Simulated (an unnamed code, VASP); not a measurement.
## MgRh: VASP beside the unnamed code

File INCAR:

```
PREC     = Accurate       # precision mode
ENCUT    = 520            # plane-wave cutoff, eV
EDIFF    = 1E-7           # SCF threshold, eV
ISMEAR   = -1             # smearing method
SIGMA    = 0.05           # smearing width, eV
LREAL    = False          # projectors in reciprocal space
LASPH    = True           # aspherical terms in the spheres
NELM     = 80             # most SCF steps
ALGO     = Normal         # electronic algorithm
ISIF     = 2              # what is computed and relaxed
LWAVE    = False          # write WAVECAR
LCHARG   = False          # write CHGCAR
NBANDS   = 16             # bands
```

The input KPOINTS:

```
regular mesh
0
Gamma
  10 10 10
```

POSCAR

```
MgRh
1.0
    3.0992000000      0.0000000000      0.0000000000
    0.0000000000      3.0992000000      0.0000000000
    0.0000000000      0.0000000000      3.0992000000
Mg Rh
1 1
Direct
   -0.0600000000     -0.0600000000     -0.0600000000
    0.5600000000      0.5600000000      0.5600000000
```

Input for the unnamed code:

```yaml
crystal:
  lattice:
    - [3.0992, 0.0, 0.0]
    - [0.0, 3.0992, 0.0]
    - [0.0, 0.0, 3.0992]
  atoms:
    - { symbol: Mg, position: [-0.06, -0.06, -0.06] }
    - { symbol: Rh, position: [0.56, 0.56, 0.56] }
kpoints:
  mp_grid: { grid: [10, 10, 10] }
scf:
  occupations: { method: fermi_dirac, width: 0.05 }
hamiltonian:
  xc: lda
  pseudopotentials: { kind: paw, level: accurate }
output:
  forces: true
  stress: true
  eigenvalues: true
```

Alike in both runs: task single point; functional LDA; k mesh 10 × 10 × 10; occupations fermi-dirac, width 0.05 eV; no spin polarisation.

|  | VASP | unnamed code |
| --- | --- | --- |
| version | VASP 6.6.1 | unnamed code |
| potentials or method | VASP PAW LDA potentials, release 64 (Mg, Rh_pv) | PAW with other files of the unnamed code's library (level accurate), scalar-relativistic |
| plane-wave cutoff (eV) | 520 | 760 |
| valence electrons in the cell | 17 | 27 |

The unnamed code gave:

| Property | Result |
| --- | --- |
| pressure (GPa) | 14.5 |
| traceless stress, the component that is largest in VASP (GPa) | 17.30 |
| rms of the force components (eV/Å) | 3.872 |

**Question.** Estimate VASP's values.

**Answer.** Pressure (GPa): 14.4; traceless stress, the component that is largest in VASP (GPa): 17.47; rms of the force components (eV/Å): 3.916.

LDA's correlation is that of Perdew and Zunger in VASP and of Perdew and Wang (1992) in the unnamed code. Atom by atom the forces differ by 0.044 eV/Å (rms over components). VASP's potentials hold 17 valence electrons a cell and the unnamed code's 27, so a difference there can come from the potentials and not from the codes.

Cost of the runs:

|  | VASP | unnamed code |
| --- | --- | --- |
| wall time | not given | 6.3 s |
| run on | 1 core | 1 thread |
| processor | AMD EPYC 7R43 (Zen 3) | Intel Xeon Platinum 8488C (Sapphire Rapids) |
| launch command | `mpirun -np 1 vasp_std > vasp.out` | `dft run input.yaml --threads 1 --pin off --max-ram 2048MiB --backend cpu --events-out ev --progress --plain --runs-dir out` |

Each time is that of a single run on a shared host, so it is rough. A run may also have computed things that aren't shown. The unnamed code was a development build. These times show the scale of the cost.
